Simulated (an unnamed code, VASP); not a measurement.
**One calculation of MgZn5S6, two programs**

POSCAR

```
MgZn5S6
1.0
    6.7194441058     -0.0000000289      0.0000000000
   -3.3597220279      5.8192093094      0.0000000000
    0.0000000000      0.0000000000      6.3414472000
Mg Zn S
1 5 6
Direct
    0.0000000000      0.0000000000      0.5038940000
    0.3367990000      0.3367990000      0.0052210000
    0.0000000000      0.6632010000      0.0052210000
    0.6632010000      0.0000000000      0.0052210000
    0.6666666667      0.3333333333      0.5047800000
    0.3333333333      0.6666666667      0.5047800000
    0.3443090000      0.3443090000      0.3772840000
    0.0000000000      0.6556910000      0.3772840000
    0.6556910000      0.0000000000      0.3772840000
    0.6666666667      0.3333333333      0.8781620000
    0.3333333333      0.6666666667      0.8781620000
    0.0000000000      0.0000000000      0.8927060000
```

Contents of INCAR.step1:

```
SYSTEM = MgZn5S6
  ALGO = Normal
  EDIFF = 1E-4
  ENCUT = 520
  GGA = PE
  ISMEAR = 0
  LASPH = .TRUE.
  LCHARG = .FALSE.
  LREAL = .FALSE.
  LWAVE = .TRUE.
  NBANDS = 61
  NELM = 80
  PREC = Accurate
  SIGMA = 0.02
```

Contents of INCAR.step2:

```
SYSTEM = MgZn5S6
  ALGO = Normal
  EDIFF = 1E-6
  ENCUT = 520
  ISIF = 2
  ISMEAR = 0
  ISTART = 1
  LASPH = .TRUE.
  LCHARG = .FALSE.
  LMIXTAU = .TRUE.
  LREAL = .FALSE.
  LWAVE = .FALSE.
  METAGGA = R2SCAN
  NBANDS = 61
  NELM = 80
  PREC = Accurate
  SIGMA = 0.02
```

File KPOINTS:

```
k-points
0
G
  6 6 4
  0 0 0
```

Input for the unnamed code:

```yaml
crystal:
  lattice:
    - [6.7194441058, -2.89e-08, 0.0]
    - [-3.3597220279, 5.8192093094, 0.0]
    - [0.0, 0.0, 6.3414472]
  atoms:
    - { symbol: Mg, position: [0.0, 0.0, 0.503894] }
    - { symbol: Zn, position: [0.336799, 0.336799, 0.005221] }
    - { symbol: Zn, position: [0.0, 0.663201, 0.005221] }
    - { symbol: Zn, position: [0.663201, 0.0, 0.005221] }
    - { symbol: Zn, position: [0.6666666667, 0.3333333333, 0.50478] }
    - { symbol: Zn, position: [0.3333333333, 0.6666666667, 0.50478] }
    - { symbol: S, position: [0.344309, 0.344309, 0.377284] }
    - { symbol: S, position: [0.0, 0.655691, 0.377284] }
    - { symbol: S, position: [0.655691, 0.0, 0.377284] }
    - { symbol: S, position: [0.6666666667, 0.3333333333, 0.878162] }
    - { symbol: S, position: [0.3333333333, 0.6666666667, 0.878162] }
    - { symbol: S, position: [0.0, 0.0, 0.892706] }
basis:
  ecutwfc: 500
kpoints:
  mp_grid: { grid: [6, 6, 4] }
  band_path:
    path:
      - [[0.0, 0.0, 0.0], [0.5, 0.0, 0.0], [0.33333333, 0.33333333, 0.0], [0.0, 0.0, 0.0], [0.0, 0.0, 0.5], [0.5, 0.0, 0.5], [0.33333333, 0.33333333, 0.5], [0.0, 0.0, 0.5]]
      - [[0.5, 0.0, 0.5], [0.5, 0.0, 0.0]]
      - [[0.33333333, 0.33333333, 0.5], [0.33333333, 0.33333333, 0.0], [0.33333333, 0.33333333, -0.5]]
    npoints: 10
hamiltonian:
  xc: r2scan
scf:
  occupations: { method: gaussian, width: 0.02 }
  n_extra_bands: 30
output:
  forces: true
  stress: true
  eigenvalues: true
  populations: true
  dos: { projected: true, de: 0.02, nscf_kmesh: { grid: [9, 9, 6] } }
  bader: false
  write_density: true
  write_potential: true
  elf: true
  volumetric_format: npy
```

Alike in both runs: task single point; functional r2SCAN; k mesh 6 × 6 × 4; occupations gaussian, width 0.02 eV; no spin polarisation.

|  | VASP | unnamed code |
| --- | --- | --- |
| version | VASP 6.6.1 | unnamed code |
| potentials or method | VASP PAW PBE potentials, release 64 (Mg, Zn, S) | scalar-relativistic, plane waves, PAW |
| plane-wave cutoff (eV) | 520 | 500 |
| valence electrons in the cell | 98 | 106 |

```csv
,VASP,unnamed code,unnamed code less VASP
gap on the k mesh at the Fermi level (eV),2.82,2.81,-0.004
least direct gap on the mesh (eV),2.82,2.81,-0.004
pressure (GPa),-2.0,-2.0,+0.04
rms of the force components (eV/Å),0.012,0.016,+0.0044
```

VASP's potentials were made for PBE, not for r2SCAN. Atom by atom the forces differ by 0.012 eV/Å (rms over components). The functional is the same, so the differences come from potentials, cutoffs and numerics. VASP's potentials hold 98 valence electrons a cell and the unnamed code's 106, so a difference there can come from the potentials and not from the codes.

Cost of the runs:

|  | unnamed code | VASP |
| --- | --- | --- |
| wall time | 71 s | not given |
| run on | 4 threads | 1 core |
| processor | Intel Xeon Platinum 8488C (Sapphire Rapids) | Intel Xeon 8259CL |
| launch command | `dft run input.yaml --threads 4 --pin off --max-ram 8192MiB --backend cpu --events-out ev --progress --plain --runs-dir out` | `mpirun -np 1 vasp_std > vasp.out` |

Each time is that of a single run on a shared host, so it is rough. A time includes anything else that the run computed. The unnamed code was a development build. These times show the scale of the cost.
